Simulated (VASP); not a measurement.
Set up this calculation in VASP 6.6.1, as the native input.

```yaml
Task: single point
Functional: LDA
Potentials_or_basis: VASP PAW LDA potentials, release 64 (Zn)
Cutoff: 500 eV
k_mesh: 20 × 20 × 20
Occupations: gaussian, width 0.1 eV
Spin: no spin polarisation
Dipole_correction: no
Further_INCAR_settings: ALGO = Normal; EDIFF = 1e-06; NBANDS = 12
```

The structure of Zn lies in POSCAR:

```
Zn
1.0
   -1.5057834831      1.5057834831      1.5057834831
    1.5057834831     -1.5057834831      1.5057834831
    1.5057834831      1.5057834831     -1.5057834831
Zn
1
Direct
    0.0000000000      0.0000000000      0.0000000000
```

This isn't the form of Zn at room conditions, which is hcp.

The input as run:

INCAR

```
SYSTEM = Zn
  PREC = Accurate
  ENCUT = 500
  EDIFF = 1E-6
  ISMEAR = 0
  SIGMA = 0.1
  LREAL = .FALSE.
  LASPH = .TRUE.
  NELM = 120
  ALGO = Normal
  ISIF = 2
  LWAVE = .FALSE.
  LCHARG = .FALSE.
  GGA = CA
  NBANDS = 12
  GGA_COMPAT = .FALSE.
```

KPOINTS

```
Automatic mesh
0
G
  20 20 20
  0 0 0
```

Potentials or basis: VASP PAW LDA potentials, release 64 (Zn).

Launch:

```bash
$ cat potpaw_LDA.64/Zn/POTCAR > POTCAR
$ mpirun -np 1 vasp_std > vasp.out
```

It gave:

```yaml
Pressure: 0.7 GPa
Band_gap_on_the_k_mesh: zero (bands 6 and 7 overlap by 5.15 eV)
```

Wall time 28 s on 1 thread of Intel Xeon 8481C, with other jobs on the host, peak memory 0.15 GiB.
